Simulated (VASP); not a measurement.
Write the native input for VASP 6.6.1 that does the following.

* Task: single point
* Functional: PBEsol
* Potentials or basis: VASP PAW PBE potentials, release 64 (Zn, S)
* Cutoff: 400 eV
* k mesh: 1 × 1 × 1, shifted
* Occupations: fermi-dirac, width 0.05 eV
* Spin: no spin polarisation
* Dipole correction: no
* Further INCAR settings: LREAL = Auto; ALGO = Normal; EDIFF = 1e-06; NBANDS = 316; ISYM = -1

The structure of ZnS (a cell with a defect) lies in POSCAR:

```
ZnS
1.0
   10.7125360000      0.0000000000      0.0000000000
    0.0000000000     10.7125360000      0.0000000000
    0.0000000000      0.0000000000     10.7125360000
Zn S
31 31
Direct
    0.0000360000      0.0002080000      0.9998970000
    0.0022910000      0.0023610000      0.4986840000
    0.0020020000      0.4989870000      0.0021850000
    0.0040310000      0.4999110000      0.4996540000
    0.4986950000      0.0024110000      0.0020310000
    0.4999080000      0.0041920000      0.4997890000
    0.4997010000      0.5000390000      0.0039370000
    0.2500880000      0.2505380000      0.0004310000
    0.2573340000      0.2574060000      0.5037830000
    0.2476130000      0.7491140000      0.0020630000
    0.2520690000      0.7423450000      0.4903460000
    0.7489950000      0.2476870000      0.0020800000
    0.7422200000      0.2524180000      0.4904740000
    0.7475500000      0.7479180000      0.0036930000
    0.7788860000      0.7789070000      0.4661400000
    0.2502700000      0.0006190000      0.2501210000
    0.2473790000      0.0024450000      0.7490230000
    0.2572000000      0.5039690000      0.2572450000
    0.2522150000      0.4907730000      0.7421240000
    0.7489730000      0.0025060000      0.2474060000
    0.7477710000      0.0039130000      0.7474950000
    0.7420910000      0.4906710000      0.2520360000
    0.7785490000      0.4666330000      0.7788710000
    0.0003890000      0.2503230000      0.2502110000
    0.0021760000      0.2479670000      0.7489610000
    0.0021670000      0.7491930000      0.2473870000
    0.0036700000      0.7477290000      0.7475580000
    0.5037970000      0.2574920000      0.2572170000
    0.4904220000      0.2522540000      0.7421220000
    0.4904720000      0.7423770000      0.2520960000
    0.4664730000      0.7793950000      0.7784080000
    0.1242990000      0.1245160000      0.1242930000
    0.1257860000      0.1263020000      0.6227560000
    0.1260210000      0.6228810000      0.1258440000
    0.1261970000      0.6242350000      0.6240240000
    0.6226400000      0.1262040000      0.1259080000
    0.6241030000      0.1264120000      0.6241110000
    0.6240700000      0.6243050000      0.1261700000
    0.3741340000      0.3744030000      0.1254720000
    0.3827690000      0.3829480000      0.6182200000
    0.3742150000      0.8745890000      0.1238310000
    0.3703900000      0.8760690000      0.6201080000
    0.8743980000      0.3742890000      0.1239210000
    0.8754140000      0.3713060000      0.6203120000
    0.8740710000      0.8743780000      0.1240110000
    0.8750620000      0.8751730000      0.6261410000
    0.3741570000      0.1256870000      0.3741440000
    0.3739590000      0.1241900000      0.8744270000
    0.3827220000      0.6184640000      0.3827290000
    0.3712740000      0.6206700000      0.8751540000
    0.8743430000      0.1240640000      0.3742960000
    0.8741920000      0.1243450000      0.8739800000
    0.8756810000      0.6204140000      0.3706330000
    0.8749900000      0.6264850000      0.8751970000
    0.1255020000      0.3742430000      0.3741030000
    0.1239180000      0.3746690000      0.8744120000
    0.1238630000      0.8746190000      0.3740380000
    0.1240310000      0.8741650000      0.8740620000
    0.6182780000      0.3829910000      0.3827490000
    0.6201520000      0.3708330000      0.8756370000
    0.6202320000      0.8757610000      0.3707590000
    0.6262150000      0.8756150000      0.8751440000
```

These files were run (other wordings do the same):

INCAR

```
SYSTEM = ZnS
ALGO = Normal
EDIFF = 1E-6
ENCUT = 400
GGA = PS
GGA_COMPAT = .False.
ISIF = 2
ISMEAR = -1
ISYM = -1
LASPH = .True.
LCHARG = .False.
LREAL = Auto
LWAVE = .False.
NBANDS = 316
NELM = 120
PREC = Accurate
SIGMA = 0.05
```

KPOINTS

```
explicit points
1
Reciprocal
  0.25000000   0.25000000   0.25000000 1
```

Potentials or basis: VASP PAW PBE potentials, release 64 (Zn, S).

Command:

```bash
$ cat potpaw_PBE.64/Zn/POTCAR potpaw_PBE.64/S/POTCAR > POTCAR
$ mpirun -np 1 vasp_std > vasp.out
```

It gave:

```yaml
Pressure: 0.1 GPa
Largest_force: 0.027 eV/Å
Band_gap_on_the_k_mesh: 2.59 eV
```

Caveat: the PAW data sets were made with another functional, which shifts forces and pressure a little.

Run time: 10 min on 1 thread of Intel(R) Xeon(R) Platinum 8259CL CPU @ 2.50GHz (Skylake/Cascade Lake), on a shared host, peak memory 0.76 GiB.
